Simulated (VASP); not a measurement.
# Ni (Fm-3m) in VASP: a series of runs, part 2 of 2

VASP 6.6.1. Earlier steps stand in the parts before.

## Step 3: Single point, LDA, collinear spin, ferromagnetic start (volume scaled by 1.25)

File INCAR:

```
SYSTEM = Ni
PREC = Accurate ; ENCUT = 520
EDIFF = 1E-6 ; ISMEAR = -1
SIGMA = 0.1 ; LREAL = .False.
LASPH = .True. ; NELM = 150
ALGO = Normal ; ISIF = 2
LWAVE = .False. ; LCHARG = .False.
ISPIN = 2 ; MAGMOM = 1.5
LORBIT = 11 ; LMAXMIX = 4
NBANDS = 15
```

File KPOINTS:

```
regular mesh
0
Gamma
  16 16 16
  0 0 0
```

File POSCAR:

```
Ni
1.0
    0.0000000000      1.8979869428      1.8979869428
    1.8979869428      0.0000000000      1.8979869428
    1.8979869428      1.8979869428      0.0000000000
Ni
1
Direct
    0.0000000000      0.0000000000      0.0000000000
```

Potentials or basis: VASP PAW LDA potentials, release 64 (Ni).

Launch:

```sh
cat potpaw_LDA.64/Ni/POTCAR > POTCAR
mpirun -np 1 vasp_std > vasp.out
```

OUTCAR:

```text
SYSTEM = Ni
   PREC = Accurate
   ENCUT = 520
   EDIFF = 1E-6
   ISMEAR = -1
   LREAL = .False.
   LASPH = .True.
   NELM = 150
   ISIF = 2
   ISPIN = 2
   LORBIT = 11

 ion  position               nearest neighbor table
   1  0.000  0.000  0.000-

  LATTYP: Found a face centered cubic cell.
 ALAT       =     3.7959738856

  Lattice vectors:

 A1 = (   0.0000000000,   1.8979869428,   1.8979869428)
 A2 = (   1.8979869428,   0.0000000000,   1.8979869428)
 A3 = (   1.8979869428,   1.8979869428,   0.0000000000)
[... 1072 lines left out ...]
  -------------------------------------------------------------------------------------
  Total       -3.0714625     -3.0714625     -3.0714625      0.0000000     -0.0000000     -0.0000000
  in kB     -359.8704145   -359.8704145   -359.8704145      0.0000000     -0.0000000     -0.0000000
  external PRESSURE =    -359.8704145 kB  Pullay stress =       0.0000000 kB

 VOLUME and BASIS-vectors are now :
 -----------------------------------------------------------------------------
  energy-cutoff  :      520.00
  volume of cell :       13.67
      direct lattice vectors                 reciprocal lattice vectors
     0.000000000  1.897986943  1.897986943    -0.263437007  0.263437007  0.263437007
     1.897986943  0.000000000  1.897986943     0.263437007 -0.263437007  0.263437007
     1.897986943  1.897986943  0.000000000     0.263437007  0.263437007 -0.263437007

 POSITION                                       TOTAL-FORCE (eV/Angst)
 -----------------------------------------------------------------------------------
      0.00000      0.00000      0.00000         0.000000      0.000000      0.000000
 -----------------------------------------------------------------------------------
    total drift:                               -0.000000     -0.000000     -0.000000

  FREE ENERGIE OF THE ION-ELECTRON SYSTEM (eV)
  ---------------------------------------------------
  free  energy   TOTEN  =        -6.0497912833 eV

  energy  without entropy=       -5.9778797111  energy(sigma->0) =       -6.01383550

 total charge

# of ion       s       p       d       tot
------------------------------------------
    1        0.418   0.326   8.261   9.005

 magnetization (x)

# of ion       s       p       d       tot
------------------------------------------
    1       -0.005  -0.016   0.682   0.661
```

stdout:

```text
POSCAR found type information on POSCAR Ni
 POSCAR found :  1 types and       1 ions
 scaLAPACK will be used
 LDA part: xc-table for (Slater(with rela. corr.)+CA(PZ))
 , standard interpolation
 POSCAR, INCAR and KPOINTS ok, starting setup
 FFT: planning ... GRIDC
 FFT: planning ... GRID_SOFT
 FFT: planning ... GRID
 WAVECAR not read
 entering main loop
```

Wall time 51 s (1 thread of AMD EPYC 7R43 (Zen 3), shared host); peak memory 0.11 GiB.

What came out:

| Quantity | Value |
| --- | --- |
| Free energy | -6.0498 eV |
| Pressure | -36.0 GPa |
| Net moment | 0.64 μB per cell |
| Site moments | Ni +0.66 μB |
| Valence electrons inside the program's atomic spheres | Ni 9.01 |

## Step 4: Single point, LDA (volume scaled by 0.66)

File INCAR:

```
SYSTEM = Ni
PREC = Accurate
ENCUT = 520
EDIFF = 1E-6
ISMEAR = -1
SIGMA = 0.1
LREAL = .False.
LASPH = .True.
NELM = 60
ALGO = Normal
ISIF = 2
LWAVE = .False.
LCHARG = .False.
GGA = CA
NBANDS = 11
```

File KPOINTS:

```
Automatic mesh
0
Gamma
  16 16 16
  0 0 0
```

File POSCAR:

```
Ni
1.0
    0.0000000000      1.5340441584      1.5340441584
    1.5340441584      0.0000000000      1.5340441584
    1.5340441584      1.5340441584      0.0000000000
Ni
1
Direct
    0.0000000000      0.0000000000      0.0000000000
```

Launch:

```sh
cat potpaw_LDA.64/Ni/POTCAR > POTCAR
mpirun -np 1 vasp_std > vasp.out
```

Wall time 7.4 s (1 thread of Intel Xeon Platinum 8259CL at 2.50GHz (Skylake/Cascade Lake), shared host); peak memory 0.11 GiB.

It converged, with:

```yaml
Free_energy: -5.4297 eV
Pressure: 182.5 GPa
Band_gap_on_the_k_mesh: zero (band 5 reaches 16.67 eV, above the bottom of band 6 at 14.87 eV)
```

Levels at points of the mesh, in eV from the Fermi level:
```csv
k point,band 2,band 3,band 4,band 5,band 6,band 7,band 8,band 9
"(0.00, 0.00, 0.00)",-3.47,-3.47,-3.47,-1.39,-1.39,26.98,34.23,34.23
"(0.50, 0.00, 0.00)",-3.58,-3.58,-0.92,-0.02,-0.02,9.68,25.32,32.51
"(0.50, 0.50, 0.00)",-6.83,-0.03,0.32,0.32,3.01,13.84,19.14,19.14
```

Caveat: the run has no spin polarisation. Spin polarisation is off, so any magnetic state and its effect on volume and gap are missing.

## Step 5: Single point, LDA (volume scaled by 0.74)

File INCAR:

```
SYSTEM = Ni
  ALGO = Normal
  EDIFF = 1E-6
  ENCUT = 520
  GGA = CA
  ISIF = 2
  ISMEAR = -1
  LASPH = .True.
  LCHARG = .True.
  LELF = .True.
  LREAL = .False.
  LVHAR = .True.
  LWAVE = .False.
  NBANDS = 11
  NELM = 100
  PREC = Accurate
  SIGMA = 0.1
```

File KPOINTS:

```
k-points
0
Gamma
  16 16 16
  0 0 0
```

File POSCAR:

```
Ni
1.0
    0.0000000000      1.5936775541      1.5936775541
    1.5936775541      0.0000000000      1.5936775541
    1.5936775541      1.5936775541      0.0000000000
Ni
1
Direct
    0.0000000000      0.0000000000      0.0000000000
```

Launch:

```sh
cat potpaw_LDA.64/Ni/POTCAR > POTCAR
mpirun -np 1 vasp_std > vasp.out
```

Run time: 12 s. Hardware: 1 thread of Intel Xeon Platinum 8259CL at 2.50GHz (Skylake/Cascade Lake), shared host; peak memory 0.12 GiB.

It converged, with:

```
Free energy            : -6.1511 eV
Pressure               : 90.1 GPa
Band gap on the k mesh : zero (band 5 reaches 14.18 eV, above the bottom of band 6 at 12.67 eV)
```

Levels at points of the mesh, in eV from the Fermi level:
```csv
k point,band 1,band 2,band 3,band 4,band 5,band 6,band 7,band 8,band 9,band 10
"(0.00, 0.00, 0.00)",-11.12,-2.93,-2.93,-2.93,-1.17,-1.17,26.21,32.45,32.45,32.45
"(0.50, 0.00, 0.00)",-6.49,-3.00,-3.00,-0.70,-0.02,-0.02,8.50,24.59,30.22,30.22
"(0.50, 0.50, 0.00)",-6.58,-5.77,-0.03,0.26,0.26,2.84,12.50,17.88,17.88,24.23
```

Caveat: the run has no spin polarisation.

## Step 6: Overview

| spin | cell | gap on the mesh (eV) | pressure (GPa) |
| --- | --- | --- | --- |
| collinear, ferromagnetic start | a = 2.684 Å, angles 60.0°, 1 atom | none | -36.0 |
| off | a = 2.169 Å, angles 60.0°, 1 atom | none | 182.5 |
| off | a = 2.254 Å, angles 60.0°, 1 atom | none | 90.1 |

Alike in all rows: task single point; level LDA; potentials or basis VASP PAW LDA potentials, release 64 (Ni); k mesh 16 × 16 × 16; cutoff (eV) 520; smearing fermi-dirac 0.1 eV.

Absolute energies hang on the potentials; compare differences alone.
